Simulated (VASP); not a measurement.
A run of VASP 6.6.1 is set up as follows.

Contents of INCAR:

```
PREC = Accurate
ENCUT = 700
EDIFF = 1E-7
ISMEAR = -1
SIGMA = 0.02
LREAL = False
LASPH = True
NELM = 120
ALGO = Normal
ISIF = 3
LWAVE = False
LCHARG = False
LDIPOL = True
IDIPOL = 3
DIPOL = 0.5 0.5 0.500
GGA = PE
IBRION = 2
NSW = 80
EDIFFG = -0.005
GGA_COMPAT = False
NELMIN = 4
NELMDL = -8
LATTICE_CONSTRAINTS = .TRUE. .TRUE. .FALSE.
```

Contents of KPOINTS:

```
Automatic mesh
0
Gamma
  12 12 1
```

File POSCAR:

```
TePdO
1.0
    3.5701341800      0.0000000000      0.0000000000
   -1.7850670900      3.0918268948      0.0000000000
    0.0000000000      0.0000000000     18.0000000000
Pd O Te
1 1 1
Direct
    0.0000000000      0.0000000000      0.5000000000
    0.3333333333      0.6666666667      0.5805934046
    0.6666666667      0.3333333333      0.4194065954
```

Potentials or basis: VASP PAW PBE potentials, release 64 (Pd, O, Te).

Command:

```console
$ cat potpaw_PBE.64/Pd/POTCAR potpaw_PBE.64/O/POTCAR potpaw_PBE.64/Te/POTCAR > POTCAR
$ mpirun -np 1 vasp_std > vasp.out
```

Predict the space group after relaxing (to 0.1 Å).

P3m1 (No. 156).

Predict the band gap on the k mesh.

zero (bands 11 and 12 overlap by 0.09 eV).

Final structure:
```
Pd O Te
1.0
     3.61909    0.00000    0.00000
    -1.80954    3.13422    0.00000
     0.00000    0.00000   18.00000
Pd O Te
1 1 1
Direct
  0.00000 0.00000 0.51137
  0.33333 0.66667 0.55819
  0.66667 0.33333 0.43043
```

Caveat: the relaxation moved the vacuum too, so the length across it says nothing of the material; spin-orbit coupling is left out, which moves the levels of the heavy elements.

The PBE cell relaxation behind this (3 atoms in its input) took 27 min on one MPI rank of Intel Xeon Platinum 8559C (Emerald Rapids). The host was shared, so the time is rough.
